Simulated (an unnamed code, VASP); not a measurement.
## Two plane-wave programs on Th

```
Th
1.0
    14.00000    0.00000    0.00000
     0.00000   14.40000    0.00000
     0.00000    0.00000   14.80000
Th
1
Cartesian
  7.0000 7.2000 7.4000
```

Alike in both runs: task single point; functional RPBE; k mesh 1 × 1 × 1; occupations fermi-dirac, width 0.01 eV; collinear spin.

|  | VASP | unnamed code |
| --- | --- | --- |
| version | VASP 6.6.1 | unnamed code |
| potentials or method | VASP PAW PBE potentials, release 64 (Th) | plane waves (420 eV) with PAW, scalar-relativistic |
| plane-wave cutoff (eV) | 400 | 420 |
| valence electrons in the cell | 12 | 12 |

|  | VASP | unnamed code | unnamed code less VASP |
| --- | --- | --- | --- |
| net moment per atom (μB) | 2.00 | 2.00 | 0.000 |
| size of the moment on the site where the two differ most (μB) | 1.11 | 2.00 | +0.893 |

VASP's potentials were made for PBE, not for RPBE. Site moments also hang on the region over which each program counts them.

Neither program's run includes spin-orbit coupling.

Run times:

- unnamed code: 81 s of wall time on 4 threads of an Arm Neoverse V1, started by `dft run input.yaml --threads 4 --pin off --max-ram 8192MiB --backend cpu --events-out ev --progress --plain --runs-dir out`.

Each run was timed once on a host shared with other jobs, which can slow it. A run may also have computed things that aren't shown. The unnamed code was a development build.
